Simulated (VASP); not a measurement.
# CmI3 (Fm-3m) in VASP: further runs, part 2 of 2

VASP 6.6.1.

## Step 3: Single point, PBE, collinear spin (32.24 Å³/atom)

This run uses another cell than the first one, of 32.24 Å³/atom.

Input file INCAR:

```
PREC = Accurate
ENCUT = 520
EDIFF = 1E-7
ISMEAR = 0
SIGMA = 0.05
LREAL = False
LASPH = True
NELM = 150
ALGO = Normal
ISIF = 2
LWAVE = False
LCHARG = True
ISPIN = 2
MAGMOM = 7.46 0 0 0
LORBIT = 11
LMAXMIX = 6
GGA = PE
LELF = True
LVHAR = True
NBANDS = 32
```

Input file KPOINTS:

```
regular mesh
0
Gamma
  8 8 8
```

Input file POSCAR:

```
CmI3
1.0
    0.0000000000      4.0098724939      4.0098724939
    4.0098724939      0.0000000000      4.0098724939
    4.0098724939      4.0098724939      0.0000000000
Cm I
1 3
Direct
    0.0000000000      0.0000000000      0.0000000000
    0.5000000000      0.5000000000      0.5000000000
    0.2500000000      0.2500000000      0.2500000000
    0.7500000000      0.7500000000      0.7500000000
```

Potentials or basis: VASP PAW PBE potentials, release 64 (Cm, I).

Command:

```sh
$ cat potpaw_PBE.64/Cm/POTCAR potpaw_PBE.64/I/POTCAR > POTCAR
$ mpirun -np 1 vasp_std > vasp.out
```

Run time: 24 min. Hardware: 1 thread of AMD EPYC 9R45 (Zen 5), shared host; peak memory 0.42 GiB.

The run converged. Its results:

```
Free energy                                           : -25.2015 eV
Pressure                                              : 1.4 GPa
Band gap on the k mesh                                : 0.61 eV
Net moment                                            : -7.00 μB per cell
Site moments                                          : Cm -6.67; I -0.01, +0.01 (each value once) μB
Valence electrons inside the program's atomic spheres : Cm 15.87; I 4.33, 4.30 (each value once)
```

Levels at points of the mesh, in eV from the valence-band top:
Spin up:
```
           k point  band 12  band 13  band 14  band 15  band 16  band 17  band 18  band 19  band 20  band 21
(0.00, 0.00, 0.00)    -3.13    -3.13    -0.74    -0.74    -0.74     0.67     0.70     0.70     0.70     0.79
(0.50, 0.00, 0.00)    -2.85    -2.35    -0.79    -0.79    -0.28     0.62     0.62     0.62     0.71     0.75
(0.50, 0.50, 0.00)    -1.90    -1.74    -1.44    -0.26    -0.26     0.61     0.69     0.71     0.71     0.87
```
Spin down:
| k point | band 20 | band 21 | band 22 | band 23 | band 24 | band 25 | band 26 | band 27 |
| --- | --- | --- | --- | --- | --- | --- | --- | --- |
| (0.00, 0.00, 0.00) | -2.69 | -0.78 | -0.78 | -0.78 | 0.95 | 0.95 | 1.31 | 4.10 |
| (0.50, 0.00, 0.00) | -2.09 | -0.96 | -0.96 | -0.34 | 2.32 | 2.79 | 2.79 | 3.08 |
| (0.50, 0.50, 0.00) | -1.71 | -1.05 | 0.00 | 0.00 | 1.03 | 1.75 | 2.14 | 2.80 |

Caveat: the magnetic or orbital state may not be the lowest; spin-orbit coupling is left out, which moves the levels of the heavy elements.

## Step 4: Single point, PBE, collinear spin (31.73 Å³/atom)

This run uses another cell than the first one, of 31.73 Å³/atom.

Changes to INCAR since step 3:

```diff
@@ -11,3 +11,3 @@
 LWAVE = False
-LCHARG = True
+LCHARG = False
 ISPIN = 2
@@ -17,4 +17,2 @@
 GGA = PE
-LELF = True
-LVHAR = True
 NBANDS = 32
```

Input file KPOINTS:

```
Automatic mesh
0
Gamma
  8 8 8
```

Input file POSCAR:

```
CmI3
1.0
    0.0000000000      3.9888780124      3.9888780124
    3.9888780124      0.0000000000      3.9888780124
    3.9888780124      3.9888780124      0.0000000000
Cm I
1 3
Direct
    0.0000000000      0.0000000000      0.0000000000
    0.5000000000      0.5000000000      0.5000000000
    0.2500000000      0.2500000000      0.2500000000
    0.7500000000      0.7500000000      0.7500000000
```

Potentials or basis: VASP PAW PBE potentials, release 64 (Cm, I).

Command:

```sh
$ cat potpaw_PBE.64/Cm/POTCAR potpaw_PBE.64/I/POTCAR > POTCAR
$ mpirun -np 1 vasp_std > vasp.out
```

OUTCAR:

```text
PREC = Accurate
   ENCUT = 520
   EDIFF = 1E-7
   ISMEAR = 0
   LREAL = False
   LASPH = True
   NELM = 150
   ISIF = 2
   ISPIN = 2
   LORBIT = 11
   GGA = PE

 ion  position               nearest neighbor table
   1  0.000  0.000  0.000-   4 3.45   4 3.45   4 3.45   3 3.45   3 3.45   3 3.45   4 3.45   3 3.45

   2  0.500  0.500  0.500-   3 3.45   3 3.45   3 3.45   4 3.45   4 3.45   4 3.45   4 3.45   3 3.45

   3  0.250  0.250  0.250-   1 3.45   1 3.45   1 3.45   2 3.45   2 3.45   2 3.45   2 3.45   1 3.45

[... 1872 lines left out ...]
     3.988878012  3.988878012  0.000000000     0.125348531  0.125348531 -0.125348531

 POSITION                                       TOTAL-FORCE (eV/Angst)
 -----------------------------------------------------------------------------------
      0.00000      0.00000      0.00000         0.000000     -0.000000      0.000000
      3.98888      3.98888      3.98888         0.000000     -0.000000      0.000000
      1.99444      1.99444      1.99444         0.000000      0.000000      0.000000
      5.98332      5.98332      5.98332        -0.000000     -0.000000     -0.000000
 -----------------------------------------------------------------------------------
    total drift:                               -0.000000      0.000000      0.000000

  FREE ENERGIE OF THE ION-ELECTRON SYSTEM (eV)
  ---------------------------------------------------
  free  energy   TOTEN  =       -20.8805532120 eV

  energy  without entropy=      -20.8715399277  energy(sigma->0) =      -20.87604657

 total charge

# of ion       s       p       d       f       tot
--------------------------------------------------
    1        2.112   6.256   0.345   7.380  16.092
    2        1.532   2.749   0.028   0.000   4.309
    3        1.522   2.746   0.035   0.000   4.302
    4        1.522   2.746   0.035   0.000   4.302
--------------------------------------------------
tot          6.688  14.496   0.442   7.380  29.006

 magnetization (x)

# of ion       s       p       d       f       tot
--------------------------------------------------
    1        0.005  -0.031   0.023   1.308   1.305
    2       -0.003  -0.073  -0.001   0.000  -0.077
    3       -0.001  -0.012   0.001   0.000  -0.012
    4       -0.001  -0.012   0.001   0.000  -0.012
--------------------------------------------------
tot         -0.000  -0.129   0.024   1.308   1.203
```

Wall time 14 min (1 thread of AMD EPYC 9R45 (Zen 5), shared host); peak memory 0.42 GiB.

Results:

| Property | Result |
| --- | --- |
| Free energy | -20.8806 eV |
| Pressure | 2.3 GPa |
| Net moment | 1.24 μB per cell |
| Site moments | Cm +1.30; I -0.08, -0.01 (each value once) μB |
| Valence electrons inside the program's atomic spheres | Cm 16.09; I 4.31, 4.30 (each value once) |

Caveat: the magnetic or orbital state may not be the lowest; spin-orbit coupling is left out, which moves the levels of the heavy elements.

## Step 5: The runs side by side

```csv
cell,gap on the mesh (eV),pressure (GPa),moment (μB)
"a = 5.749 Å, angles 60.0°, 4 atoms",0.55,-0.2,7.00
"a = 5.671 Å, angles 60.0°, 4 atoms",0.61,1.4,7.00
"a = 5.641 Å, angles 60.0°, 4 atoms",none,2.3,1.24
```

Alike in all rows: task single point; level PBE; potentials or basis VASP PAW PBE potentials, release 64 (Cm, I); spin collinear; k mesh 8 × 8 × 8; cutoff (eV) 520; smearing gaussian 0.05 eV.

Caveats: the magnetic or orbital state may not be the lowest; spin-orbit coupling is left out, which moves the levels of the heavy elements.

Total energies depend on the potentials used, so only differences within one code and one set of settings carry meaning.
